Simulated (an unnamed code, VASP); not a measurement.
# One calculation of ScSbS3, two programs

```
Sc Sb S
1.0
     4.65264    0.00000    0.00000
     0.00000    4.65264    0.00000
     0.00000    0.00000    6.46299
Sc Sb S
1 1 3
Cartesian
  0.0000 0.0000 1.6916
  2.3263 2.3263 4.1142
  2.3263 2.3263 0.0896
  0.0000 2.3263 2.7652
  2.3263 0.0000 2.7652
```

Change from the starting cell: species swapped into the NdBPt3 type (P4mm, No. 99).

Alike in both runs: task relaxation of cell and atoms; functional PBE; k mesh 8 × 8 × 6; occupations gaussian, width 0.02 eV; no spin polarisation.

```csv
,VASP,unnamed code
version,VASP 6.6.1,unnamed code
potentials or method,"VASP PAW PBE potentials, release 64 (Sc_sv, Sb, S)","scalar-relativistic, plane waves, PAW"
plane-wave cutoff (eV),600,420
valence electrons in the cell,34,44
```

The unnamed code gave:

```
gap on the k mesh at the Fermi level, each at its own relaxed structure (eV)  : 0.58
relaxed volume (Å³/atom)                                                      : 27.92
relaxed length of the cell vector where the two differ most in proportion (Å) : 6.510
```

Problem. What did VASP give for the same quantities?

Solution. gap on the k mesh at the Fermi level, each at its own relaxed structure (eV): 0.57; relaxed volume (Å³/atom): 27.93; relaxed length of the cell vector where the two differ most in proportion (Å): 6.511.

VASP's potentials hold 34 valence electrons a cell and the unnamed code's 44, so a difference there can come from the potentials and not from the codes.

Neither program's run includes spin-orbit coupling.

Run times:

- unnamed code: 6.2 min of wall time on 1 thread of an Intel Xeon at 2.5 GHz (Skylake/Cascade Lake), started by `dft run input.yaml --threads 1 --pin off --max-ram 2560MiB --backend cpu --events-out ev --progress --plain --runs-dir out`.

Each time is that of a single run on a shared host, so it is rough. The unnamed code's time covers its whole relaxation, of 8 steps. The unnamed code was a development build. These times show the scale of the cost.
